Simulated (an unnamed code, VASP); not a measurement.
Two plane-wave programs on Zn3SnO3

```
CELL_PARAMETERS angstrom
3.37840 0.00000 0.00000
-1.68920 2.92578 0.00000
0.00000 0.00000 10.79949
ATOMIC_POSITIONS crystal
Zn 0.66667 0.33333 0.78442
Zn 0.33333 0.66667 0.00000
Zn 0.66667 0.33333 0.21558
Sn 0.00000 0.00000 0.50000
O 0.33333 0.66667 0.78322
O 0.66667 0.33333 0.00000
O 0.33333 0.66667 0.21678
```

Alike in both runs: functional PBE; k mesh 6 × 6 × 2; occupations gaussian, width 0.2 eV; no spin polarisation.

The unnamed code relaxed the structure, and its values are those at the end. VASP's run is a single point on that final structure, the one shown.

|  | VASP | unnamed code |
| --- | --- | --- |
| version | VASP 6.6.1 | unnamed code |
| potentials or method | VASP PAW PBE potentials, release 64 (Zn, Sn_d, O) | scalar-relativistic, plane waves, PAW |
| plane-wave cutoff (eV) | 520 | 420 |
| valence electrons in the cell | 68 | 68 |

The unnamed code gave:

```
gap on the k mesh at the Fermi level (eV) : none
pressure (GPa)                            : 0.2
rms of the force components (eV/Å)        : 0.007
```

Task: Estimate VASP's values.

Result: gap on the k mesh at the Fermi level (eV): none; pressure (GPa): 0.9; rms of the force components (eV/Å): 0.015.

A gap of «none» marks a metal or a gap that the smearing closes. With one functional, cell and mesh, what is left measures potentials, basis and numerics.

Run times:

- unnamed code: 146 s of wall time on 1 thread of an Intel Xeon at 2.5 GHz (Skylake/Cascade Lake), started by `dft run input.yaml --threads 1 --pin off --max-ram 2560MiB --backend cpu --events-out ev --progress --plain --runs-dir out`.

Each time is that of a single run on a shared host, so it is rough. The unnamed code's time covers its whole relaxation, of 7 steps. The unnamed code was a development build. These times show the scale of the cost.
